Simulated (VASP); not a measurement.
# B2O: single point with PBE+D3(BJ)

The system is B2O.

```
B O
1.0
     2.54509    0.00000    0.00000
    -1.27255    2.20411    0.00000
     0.00000    0.00000    9.29467
B O
4 2
Direct
  0.00000 0.00000 0.40990
  0.00000 0.00000 0.59010
  0.66667 0.33333 0.02935
  0.33333 0.66667 0.97065
  0.66667 0.33333 0.35258
  0.33333 0.66667 0.64742
```

* Program: VASP 6.6.1
* Task: single point
* Functional: PBE
* Dispersion: D3(BJ)
* Potentials or basis: VASP PAW PBE potentials, release 64 (B, O)
* Cutoff: 520 eV
* k mesh: 21 × 21 × 6
* Occupations: gaussian, width 0.15 eV
* Spin: no spin polarisation

* Pressure: 5.3 GPa
* Largest force: 0.658 eV/Å
* Band gap on the k mesh: zero (bands 12 and 13 overlap by 4.48 eV)
* Dispersion energy per atom: -0.139 eV

Forces on the atoms (eV/Å):
```
B    0.000  0.000 -0.658
B    0.000  0.000  0.658
B    0.000  0.000  0.069
B    0.000  0.000 -0.069
O    0.000  0.000 -0.557
O    0.000  0.000  0.557
```

Stress tensor (GPa, compression positive):
```
3.51 0.00 0.00
0.00 3.51 0.00
0.00 0.00 8.80
```

Levels at points of the mesh, in eV from the Fermi level:
| k point | band 9 | band 10 | band 11 | band 12 | band 13 | band 14 | band 15 | band 16 |
| --- | --- | --- | --- | --- | --- | --- | --- | --- |
| (0.00, 0.00, 0.00) | -5.96 | -4.33 | -2.08 | 3.64 | 3.64 | 3.80 | 4.32 | 5.31 |
| (0.00, 0.00, 0.50) | -5.96 | -4.90 | -1.62 | 3.35 | 3.64 | 3.64 | 4.92 | 4.96 |

It took 6.6 min on 1 thread of Oxide Virtual Turin-like Processor, on a shared host, peak memory 0.31 GiB.

Caveat: the stress differs along the axes, from 4 to 9 GPa.
